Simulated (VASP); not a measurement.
Wanted: the native input for a VASP 6.6.1 run.

| Quantity | Value |
| --- | --- |
| Task | relaxation of cell and atoms |
| Functional | LDA |
| Potentials or basis | VASP PAW LDA potentials, release 64 (In_d) |
| Cutoff | 600 eV |
| k mesh | 9 × 9 × 13 |
| Occupations | fermi-dirac, width 0.08 eV |
| Spin | no spin polarisation |
| Target pressure | 410 GPa |
| Dipole correction | no |
| Further INCAR settings | ALGO = Normal; EDIFF = 1e-07; IBRION = 2; EDIFFG = -0.005; NSW = 60; ISIF = 3 |

The structure of In lies in POSCAR:

```
In
1.0
    3.8537460041      0.0000000000      0.0000000000
   -1.9268730020      3.3374419393      0.0000000000
    0.0000000000      0.0000000000      2.3893225225
In
3
Direct
    0.0000000000      0.0000000000      0.0000000000
    0.3333333333      0.6666666667      0.5000000000
    0.6666666667      0.3333333333      0.5000000000
```

This isn't the form of In at room conditions, which is tetragonal.

One way to write it, as run:

INCAR

```
ALGO = Normal
EDIFF = 1E-7
EDIFFG = -0.005
ENCUT = 600
GGA = CA
IBRION = 2
ISIF = 3
ISMEAR = -1
LASPH = True
LCHARG = False
LREAL = False
LWAVE = False
NELM = 80
NSW = 60
PREC = Accurate
PSTRESS = 4100.0
SIGMA = 0.08
```

KPOINTS

```
k-points
0
Gamma
  9 9 13
```

Potentials or basis: VASP PAW LDA potentials, release 64 (In_d).

Command:

```sh
$ cat potpaw_LDA.64/In_d/POTCAR > POTCAR
$ mpirun -np 1 vasp_std > vasp.out
```

It gave:

```yaml
Relaxed_volume: 10.33 Å³/atom
Relaxed_cell: a = 3.910 Å, b = 3.910 Å, c = 2.342 Å, α = 90.00°, β = 90.00°, γ = 120.00°
Space_group_after_relaxing_to_0.1_Å: P6/mmm (No. 191)
Energy_change_on_relaxing_the_run_minimises_the_enthalpy: -259.0 meV/atom
Ionic_steps: 9
Pressure_after_relaxing: 410.1 GPa
```

Caveat: the cell is relaxed towards a set pressure, so the run minimises the enthalpy, not the energy; the highest band is partly filled, so the run has too few bands.

Wall time 12 min on 1 thread of Oxide Virtual Turin-like Processor (shared host), peak memory 0.16 GiB.
